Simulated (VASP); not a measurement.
Write the native input for VASP 6.6.1 that does the following.

* Task: single point
* Functional: PBE
* Potentials or basis: VASP PAW PBE potentials, release 64 (Y_sv, Ge_d, S)
* Cutoff: 500 eV
* k mesh: 3 × 3 × 3
* Occupations: gaussian, width 0.15 eV
* Spin: no spin polarisation
* Dipole correction: no
* Further INCAR settings: ALGO = Normal; EDIFF = 1e-06; NBANDS = 39

The structure of Y2GeS4 lies in POSCAR:

```
Y2GeS4
1.0
   -3.0163031885      3.0163031885      5.9598271797
    3.0163031885     -3.0163031885      5.9598271797
    3.0163031885      3.0163031885     -5.9598271797
Y Ge S
2 1 4
Direct
    0.2500000000      0.7500000000      0.5000000000
    0.7500000000      0.2500000000      0.5000000000
    0.5000000000      0.5000000000      0.0000000000
    0.1257585850      0.6252361215      0.0000000000
    0.8742414150      0.8742414150      0.4994775364
    0.6252361215      0.1257585850      0.0000000000
    0.3747638785      0.3747638785      0.5005224636
```

The cell was generated, and may not be a known phase.

One way to write it, as run:

INCAR

```
  PREC = Accurate
  ENCUT = 500
  EDIFF = 1E-6
  ISMEAR = 0
  SIGMA = 0.15
  LREAL = False
  LASPH = True
  NELM = 120
  ALGO = Normal
  ISIF = 2
  LWAVE = False
  LCHARG = False
  GGA = PE
  NBANDS = 39
  GGA_COMPAT = False
```

KPOINTS

```
Automatic mesh
0
Gamma
  3 3 3
```

Potentials or basis: VASP PAW PBE potentials, release 64 (Y_sv, Ge_d, S).

Launch:

```sh
$ cat potpaw_PBE.64/Y_sv/POTCAR potpaw_PBE.64/Ge_d/POTCAR potpaw_PBE.64/S/POTCAR > POTCAR
$ mpirun -np 1 vasp_std > vasp.out
```

Results of the run:

| Quantity | Value |
| --- | --- |
| Pressure | 0.6 GPa |
| Largest force | 0.052 eV/Å |
| Band gap on the k mesh | 1.69 eV (least direct gap 1.84 eV) |

Run time: 2.1 min on 1 thread of Intel Xeon 8481C, on a shared host, peak memory 0.43 GiB.
